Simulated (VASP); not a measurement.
Input of a VASP 6.6.1 run:

INCAR

```
SYSTEM = Cr
  PREC = Accurate
  ENCUT = 500
  EDIFF = 1E-6
  ISMEAR = 0
  SIGMA = 0.1
  LREAL = .FALSE.
  LASPH = .TRUE.
  NELM = 200
  ALGO = Normal
  ISIF = 2
  LWAVE = .FALSE.
  LCHARG = .FALSE.
  ISPIN = 2
  MAGMOM = 1.75 -1.75
  LORBIT = 11
  NUPDOWN = 0.0
  LMAXMIX = 4
  GGA = PS
  NBANDS = 23
  GGA_COMPAT = .FALSE.
```

Contents of KPOINTS:

```
regular mesh
0
G
  9 9 9
  0 0 0
```

POSCAR

```
Cr
1.0
    2.9689000000      0.0000000000      0.0000000000
    0.0000000000      2.9689000000      0.0000000000
    0.0000000000      0.0000000000      2.9689000000
Cr
2
Direct
    0.0000000000      0.0000000000      0.0000000000
    0.5000000000      0.5000000000      0.5000000000
```

Potentials or basis: VASP PAW PBE potentials, release 64 (Cr_pv).

Command:

```console
$ cat potpaw_PBE.64/Cr_pv/POTCAR > POTCAR
$ mpirun -np 1 vasp_std > vasp.out
```

(1) Estimate the pressure.

Results:

(1) -22.0 GPa.

Caveat: the cell stands under tension; the PAW data sets were made with another functional, which shifts forces and pressure a little; the total moment is fixed, so each spin has its own Fermi level.

Time and hardware: the PBEsol single point behind this (2 atoms in its input) took 26 s of wall time on one MPI rank of Intel Xeon 8481C. The host was shared, so the time is rough.
